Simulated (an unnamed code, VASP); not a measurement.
LaHg2: VASP beside the unnamed code

Contents of INCAR:

```
PREC = Accurate ; ENCUT = 410
EDIFF = 1E-8 ; ISMEAR = -1
SIGMA = 0.08 ; LREAL = False
LASPH = True ; NELM = 200
ALGO = Normal ; ISIF = 2
LWAVE = False ; LCHARG = False
GGA = CA ; LEFG = True
NBANDS = 32 ; GGA_COMPAT = False
LMAXMIX = 6
```

Contents of KPOINTS:

```
regular mesh
0
Gamma
  8 8 9
```

The input POSCAR:

```
LaHg2
1.0
    4.9579982887      0.0000000000      0.0000000000
   -2.4789991444      4.2937524700      0.0000000000
    0.0000000000      0.0000000000      3.6400000000
La Hg
1 2
Direct
    0.0000000000      0.0000000000      0.0000000000
    0.3333333333      0.6666666667      0.5000000000
    0.6666666667      0.3333333333      0.5000000000
```

Input for the unnamed code:

```yaml
crystal:
  lattice:
    - [4.9579982887, 0.0, 0.0]
    - [-2.4789991444, 4.29375247, 0.0]
    - [0.0, 0.0, 3.64]
  atoms:
    - { symbol: La, position: [0.0, 0.0, 0.0] }
    - { symbol: Hg, position: [0.3333333333, 0.6666666667, 0.5] }
    - { symbol: Hg, position: [0.6666666667, 0.3333333333, 0.5] }
kpoints:
  mp_grid: { grid: [8, 8, 9] }
  band_path:
    path:
      - [0.0, 0.0, 0.0]
      - [0.5, 0.0, 0.0]
      - [0.3333333333, 0.3333333333, 0.0]
      - [0.0, 0.0, 0.0]
      - [0.0, 0.0, 0.5]
      - [0.5, 0.0, 0.5]
      - [0.3333333333, 0.3333333333, 0.5]
      - [0.0, 0.0, 0.5]
      - [0.5, 0.0, 0.5]
    npoints: 14
scf:
  occupations: { method: fermi_dirac, width: 0.08 }
hamiltonian:
  xc: lda
  pseudopotentials: { kind: paw }
output:
  forces: true
  stress: true
  eigenvalues: true
  efg: { contact_densities: true }
  populations: true
  bader: true
  dos: { projected: true, de: 0.2, e_range: [-14, 8] }
  write_density: true
  write_potential: true
  elf: true
  volumetric_format: npy
```

Alike in both runs: task electric field gradients; functional LDA; k mesh 8 × 8 × 9; occupations fermi-dirac, width 0.08 eV; no spin polarisation.

|  | VASP | unnamed code |
| --- | --- | --- |
| version | VASP 6.6.1 | unnamed code |
| potentials or method | VASP PAW LDA potentials, release 64 (La, Hg_sv_GW) | PAW with the unnamed code's default frozen-core files, scalar-relativistic |
| plane-wave cutoff (eV) | 410 | 420 |
| valence electrons in the cell | 51 | 51 |

VASP gave:

```
size of Vzz on the site where it differs most (V/Å²) : 296.8
```

Task: Estimate the unnamed code's values.

Result: Size of Vzz on the site where it differs most (V/Å²): 278.8.

LDA's correlation is that of Perdew and Zunger in VASP and of Perdew and Wang (1992) in the unnamed code.

Spin-orbit coupling is off throughout.

Time and hardware:

|  | VASP | unnamed code |
| --- | --- | --- |
| wall time | not given | 29 s |
| run on | 1 core | 1 thread |
| processor | Intel Xeon Platinum 8488C (Sapphire Rapids) | Arm Neoverse V1 |
| launch command | `mpirun -np 1 vasp_std > vasp.out` | `dft run input.yaml --threads 1 --pin off --max-ram 4096MiB --backend cpu --events-out ev --progress --plain --runs-dir out` |

Each run was timed once on a host shared with other jobs, which can slow it. A time includes anything else that the run computed. The unnamed code was a development build.
